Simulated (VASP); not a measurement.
Input of a VASP 6.6.1 run:

INCAR

```
  ALGO = Fast
  EDIFF = 1E-6
  ENCUT = 520
  GGA = PS
  ISIF = 2
  ISMEAR = 0
  LASPH = True
  LCHARG = True
  LELF = True
  LREAL = False
  LVHAR = True
  LWAVE = False
  NBANDS = 12
  NELM = 60
  PREC = Accurate
  SIGMA = 0.15
```

KPOINTS

```
k-points
0
Gamma
  26 26 26
```

Contents of POSCAR:

```
Ga
1.0
   -1.4232352670      1.4232352670      2.1691565197
    1.4232352670     -1.4232352670      2.1691565197
    1.4232352670      1.4232352670     -2.1691565197
Ga
1
Direct
    0.0000000000      0.0000000000      0.0000000000
```

Potentials or basis: VASP PAW PBE potentials, release 64 (Ga_d).

Launch:

```sh
$ cat potpaw_PBE.64/Ga_d/POTCAR > POTCAR
$ mpirun -np 1 vasp_std > vasp.out
```

(1) Predict the pressure.

(2) Estimate the band gap on the k mesh.

Results:

(1) 0.6 GPa.

(2) zero (an odd number of electrons rules out a gap without spin polarisation).

Caveat: the PAW data sets were made with another functional, which shifts forces and pressure a little.

Run time: the PBEsol single point behind this took 82 s (wall time) on one MPI rank of Intel Xeon 6975P-C (Granite Rapids). The host was shared with other jobs.
